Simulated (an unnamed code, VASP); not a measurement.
## BN: VASP beside the unnamed code

```
CELL_PARAMETERS angstrom
2.53847 0.00000 0.00000
-1.26924 2.19838 0.00000
0.00000 0.00000 4.26569
ATOMIC_POSITIONS crystal
B 0.33333 0.66667 0.99972
B 0.66667 0.33333 0.49972
N 0.33333 0.66667 0.37428
N 0.66667 0.33333 0.87428
```

Change from the starting cell: strained cell.

Alike in both runs: functional PBEsol; k mesh 9 × 9 × 6; occupations gaussian, width 0.02 eV; no spin polarisation.

The unnamed code relaxed the structure, and its values are those at the end. VASP's run is a single point on that final structure, the one shown.

```csv
,VASP,unnamed code
version,VASP 6.6.1,unnamed code
potentials or method,"VASP PAW PBE potentials, release 64 (B, N)","scalar-relativistic, plane waves, PAW"
plane-wave cutoff (eV),600,420
valence electrons in the cell,16,16
```

|  | VASP | unnamed code | unnamed code less VASP |
| --- | --- | --- | --- |
| gap on the k mesh at the Fermi level (eV) | 4.92 | 4.93 | +0.012 |
| least direct gap on the mesh (eV) | 7.97 | 7.97 | -0.001 |
| pressure (GPa) | -4.5 | -4.9 | -0.45 |
| rms of the force components (eV/Å) | 0.006 | 0.000 | -0.0058 |

VASP's potentials were made for PBE, not for PBEsol, and the unnamed code warns of the same on its side. The unnamed code's warnings: stress scf threshold loose.

Cost of the runs:

- unnamed code: 1.1 s of wall time on 4 threads of an Intel Xeon Platinum 8259CL (Skylake/Cascade Lake), started by `dft run input.yaml --threads 4 --pin off --max-ram 10240MiB --backend cpu --events-out ev --progress --plain --runs-dir out`.

Each time is that of a single run on a shared host, so it is rough. The unnamed code's time covers its whole relaxation, of 2 steps. The unnamed code was a development build.
